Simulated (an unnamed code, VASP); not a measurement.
## SiC in VASP and in the unnamed code

```
Si C
1.0
     3.21921    0.00000    0.00000
     0.00000    3.21921    0.00000
     0.00000    0.00000    4.06775
Si C
2 2
Cartesian
  0.0000 1.6096 0.9563
  1.6096 0.0000 3.1114
  0.0000 0.0000 0.0000
  1.6096 1.6096 0.0000
```

Alike in both runs: task relaxation of cell and atoms; functional PBE; k mesh 6 × 6 × 4; occupations gaussian, width 0.1 eV; no spin polarisation.

|  | VASP | unnamed code |
| --- | --- | --- |
| version | VASP 6.6.1 | unnamed code |
| potentials or method | VASP PAW PBE potentials, release 64 (Si, C_h) | scalar-relativistic, plane waves, PAW |
| plane-wave cutoff (eV) | 1300 | 420 |
| valence electrons in the cell | 16 | 16 |

|  | VASP | unnamed code | unnamed code less VASP |
| --- | --- | --- | --- |
| gap on the k mesh at the Fermi level, each at its own relaxed structure (eV) | none | none | - |
| relaxed volume (Å³/atom) | 11.65 | 10.93 | -0.726 |
| relaxed length of the cell vector where the two differ most in proportion (Å) | 3.248 | 3.134 | -0.1135 |

A gap of «none» marks a metal or a gap that the smearing closes. One of these differences is far larger than is usual between the two programs; its cause wasn't traced.

The k mesh is coarse, so the values compare programs but aren't converged.

Run times:

|  | VASP | unnamed code |
| --- | --- | --- |
| wall time | not given | 23 s |
| run on | 1 core | 1 thread |
| processor | Intel Xeon 6975P-C (Granite Rapids) | Arm Neoverse V1 |
| launch command | `mpirun -np 1 vasp_std > vasp.out` | `dft run input.yaml --threads 1 --pin off --max-ram 2560MiB --backend cpu --events-out ev --progress --plain --runs-dir out` |

Each time is that of a single run on a host shared with other jobs, which can slow it. The unnamed code's time covers its whole relaxation, of 18 steps. The unnamed code was a development build. These times show the scale of the cost.
